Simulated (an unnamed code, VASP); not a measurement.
**One calculation of Au, two programs**

```
CELL_PARAMETERS angstrom
0.00000 2.02383 2.02383
2.02383 0.00000 2.02383
2.02383 2.02383 0.00000
ATOMIC_POSITIONS crystal
Au 0.00000 0.00000 0.00000
```

Alike in both runs: task relaxation of cell and atoms; functional LDA; k mesh 18 × 18 × 18; occupations fermi-dirac, width 0.15 eV; no spin polarisation.

```csv
,VASP,unnamed code
version,VASP 6.6.1,unnamed code
potentials or method,"VASP PAW LDA potentials, release 64 (Au), cutoff 600 eV","scalar-relativistic, plane waves, PAW"
valence electrons in the cell,11,19
```

The unnamed code gave:

- gap on the k mesh at the Fermi level, each at its own relaxed structure (eV): none
- relaxed volume (Å³/atom): 16.58
- relaxed cell length with the largest relative difference (Å): 2.862

Problem. What did VASP give for the same quantities?

Solution. gap on the k mesh at the Fermi level, each at its own relaxed structure (eV): none; relaxed volume (Å³/atom): 16.63; relaxed cell length with the largest relative difference (Å): 2.865.

LDA's correlation is that of Perdew and Zunger in VASP and of Perdew and Wang (1992) in the unnamed code. A gap of «none» marks a metal or a gap that the smearing closes. VASP's potentials hold 11 valence electrons a cell and the unnamed code's 19, so a difference there can come from the potentials and not from the codes.

Neither program's run includes spin-orbit coupling.

Time and hardware:

|  | VASP | unnamed code |
| --- | --- | --- |
| wall time | not given | 3.3 s |
| run on | 1 core | 4 threads |
| processor | Intel Xeon Platinum 8488C (Sapphire Rapids) | Arm Neoverse V1 |
| launch command | `mpirun -np 1 vasp_std > vasp.out` | `dft run input.yaml --threads 4 --pin off --max-ram 10240MiB --backend cpu --events-out ev --progress --plain --runs-dir out` |

Each time is that of a single run on a host shared with other jobs, which can slow it. The unnamed code's time covers its whole relaxation, of 4 steps. The unnamed code was a development build.
